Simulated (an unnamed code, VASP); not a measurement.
## One calculation of Co2S, two programs

```
Co S
1.0
     0.00000    2.71981    2.71981
     2.71981    0.00000    2.71981
     2.71981    2.71981    0.00000
Co S
2 1
Direct
  0.25000 0.25000 0.25000
  0.75000 0.75000 0.75000
  0.00000 0.00000 0.00000
```

Alike in both runs: task relaxation of cell and atoms; functional PBE; k mesh 6 × 6 × 6; occupations gaussian, width 0.1 eV; collinear spin.

|  | VASP | unnamed code |
| --- | --- | --- |
| version | VASP 6.6.1 | unnamed code |
| potentials or method | VASP PAW PBE potentials, release 64 (Co, S), cutoff 600 eV | scalar-relativistic, plane waves, PAW |
| valence electrons in the cell | 24 | 40 |

VASP gave:

| Item | Value |
| --- | --- |
| gap on the k mesh at the Fermi level, each at its own relaxed structure (eV) | none |
| net moment per atom (μB) | 0.10 |
| size of the moment on the site where the two differ most (μB) | 0.15 |
| relaxed volume (Å³/atom) | 11.34 |
| relaxed length of the cell vector where the two differ most in proportion (Å) | 3.638 |

Q: Estimate the unnamed code's values.

A: gap on the k mesh at the Fermi level, each at its own relaxed structure (eV): none; net moment per atom (μB): 0.10; size of the moment on the site where the two differ most (μB): 0.16; relaxed volume (Å³/atom): 11.31; relaxed length of the cell vector where the two differ most in proportion (Å): 3.633.

Site moments also hang on the region over which each program counts them. A gap of «none» marks a metal or a gap that the smearing closes. VASP's potentials hold 24 valence electrons a cell and the unnamed code's 40, so a difference there can come from the potentials and not from the codes.

Noted on VASP's run: the volume moved by over 15 %.

Run times:

- unnamed code: 25 s of wall time on 1 thread of an Intel Xeon Platinum 8259CL (Skylake/Cascade Lake), started by `dft run input.yaml --threads 1 --pin off --max-ram 2560MiB --backend cpu --events-out ev --progress --plain --runs-dir out`.

Each time is that of a single run on a host shared with other jobs, which can slow it. The unnamed code's time covers its whole relaxation, of 6 steps. The unnamed code was a development build.
